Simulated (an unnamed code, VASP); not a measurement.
# Ga2O3: VASP beside the unnamed code

Contents of INCAR:

```
PREC = Accurate ; ENCUT = 520
EDIFF = 1E-7 ; ISMEAR = -1
SIGMA = 0.02 ; LREAL = False
LASPH = True ; NELM = 100
ALGO = Normal ; ISIF = 2
LWAVE = False ; LCHARG = False
GGA = PE ; NBANDS = 55
```

KPOINTS

```
regular mesh
0
Gamma
  6 6 6
```

File POSCAR:

```
Ga2O3
1.0
    2.5670275364      1.4820740391      4.3877600286
   -2.5670275364      1.4820740391      4.3877600286
    0.0000000000     -2.9641480783      4.3877600286
Ga O
4 6
Direct
    0.8572186743      0.8572186743      0.8572186743
    0.3572186743      0.3572186743      0.3572186743
    0.1427813257      0.1427813257      0.1427813257
    0.6427813257      0.6427813257      0.6427813257
    0.4469564431      0.0530435569      0.7500000000
    0.0530435569      0.7500000000      0.4469564431
    0.5530435569      0.9469564431      0.2500000000
    0.2500000000      0.5530435569      0.9469564431
    0.9469564431      0.2500000000      0.5530435569
    0.7500000000      0.4469564431      0.0530435569
```

Input for the unnamed code:

```yaml
crystal:
  lattice:
    - [2.5670275364, 1.4820740391, 4.3877600286]
    - [-2.5670275364, 1.4820740391, 4.3877600286]
    - [0.0, -2.9641480783, 4.3877600286]
  atoms:
    - { symbol: Ga, position: [0.8572186743, 0.8572186743, 0.8572186743] }
    - { symbol: Ga, position: [0.3572186743, 0.3572186743, 0.3572186743] }
    - { symbol: Ga, position: [0.1427813257, 0.1427813257, 0.1427813257] }
    - { symbol: Ga, position: [0.6427813257, 0.6427813257, 0.6427813257] }
    - { symbol: O, position: [0.4469564431, 0.0530435569, 0.75] }
    - { symbol: O, position: [0.0530435569, 0.75, 0.4469564431] }
    - { symbol: O, position: [0.5530435569, 0.9469564431, 0.25] }
    - { symbol: O, position: [0.25, 0.5530435569, 0.9469564431] }
    - { symbol: O, position: [0.9469564431, 0.25, 0.5530435569] }
    - { symbol: O, position: [0.75, 0.4469564431, 0.0530435569] }
kpoints:
  mp_grid: { grid: [6, 6, 6] }
  band_path:
    path:
      - [0.0, 0.0, 0.0]
      - [0.5, 0.5, 0.5]
      - [0.764580087, 0.235419913, 0.5]
      - [0.5, -0.235419913, 0.235419913]
      - [0.5, 0.0, 0.0]
      - [0.3677099565, -0.3677099565, 0.0]
      - [0.6322900435, 0.0, 0.3677099565]
      - [0.5, 0.0, 0.5]
      - [0.0, 0.145833, -0.151042]
    npoints: 1
hamiltonian:
  xc: pbe
scf:
  occupations: { method: fermi_dirac, width: 0.02 }
  n_extra_bands: 6
output:
  forces: true
  stress: true
  eigenvalues: true
  write_density: true
  write_potential: true
  elf: true
  volumetric_format: npy
```

Change from the starting cell: epitaxial_xy strain +3.0%.

Alike in both runs: task single point; functional PBE; k mesh 6 × 6 × 6; occupations fermi-dirac, width 0.02 eV; no spin polarisation.

```csv
,VASP,unnamed code
version,VASP 6.6.1,unnamed code
potentials or method,"VASP PAW PBE potentials, release 64 (Ga_d, O)","plane waves, PAW"
plane-wave cutoff (eV),520,420
valence electrons in the cell,88,88
```

The unnamed code gave:

- gap on the k mesh at the Fermi level (eV): 2.29
- pressure (GPa): 0.0
- traceless stress, the component that is largest in VASP (GPa): 7.64
- rms of the force components (eV/Å): 0.026

Q: What did VASP give for the same quantities?

A: gap on the k mesh at the Fermi level (eV): 2.28; pressure (GPa): 0.9; traceless stress, the component that is largest in VASP (GPa): 7.50; rms of the force components (eV/Å): 0.032.

Atom by atom the forces differ by 0.006 eV/Å (rms over components).

Cost of the runs:

- unnamed code: 5 s of wall time on 2 threads of an AMD EPYC 7R13 (Zen 3), started by `dft run input.yaml --threads 2 --pin off --max-ram 29491MiB --backend cpu --events-out ev --progress --plain --runs-dir out`.

Each run was timed once on a host shared with other jobs, which can slow it. A time includes anything else that the run computed. The unnamed code was a development build. These times show the scale of the cost.
